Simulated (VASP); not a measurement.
A run of VASP 6.6.1:

The input INCAR:

```
  PREC = Accurate
  ENCUT = 500
  EDIFF = 1E-6
  ISMEAR = -1
  SIGMA = 0.1
  LREAL = F
  LASPH = T
  NELM = 200
  ALGO = Normal
  ISIF = 2
  LWAVE = F
  LCHARG = F
  GGA = PE
  NBANDS = 12
  GGA_COMPAT = F
  LMAXMIX = 6
```

The input KPOINTS:

```
regular mesh
0
Gamma
  9 9 9
```

The input POSCAR:

```
Pa
1.0
   -1.9800240000      1.9800240000      1.6334570000
    1.9800240000     -1.9800240000      1.6334570000
    1.9800240000      1.9800240000     -1.6334570000
Pa
1
Direct
    0.0000000000      0.0000000000      0.0000000000
```

Potentials or basis: VASP PAW PBE potentials, release 64 (Pa).

The run is started by

```sh
$ cat potpaw_PBE.64/Pa/POTCAR > POTCAR
$ mpirun -np 1 vasp_std > vasp.out
```

Hardware: 1 thread of Intel(R) Xeon(R) Platinum 8259CL CPU @ 2.50GHz (Skylake/Cascade Lake), with other jobs on the host.

**Question.** Estimate the wall time of this run.

**Answer.** Run time: 21 s on 1 thread of Intel(R) Xeon(R) Platinum 8259CL CPU @ 2.50GHz (Skylake/Cascade Lake), on a shared host, peak memory 0.16 GiB. Counts: scf iterations 12, k points 75.
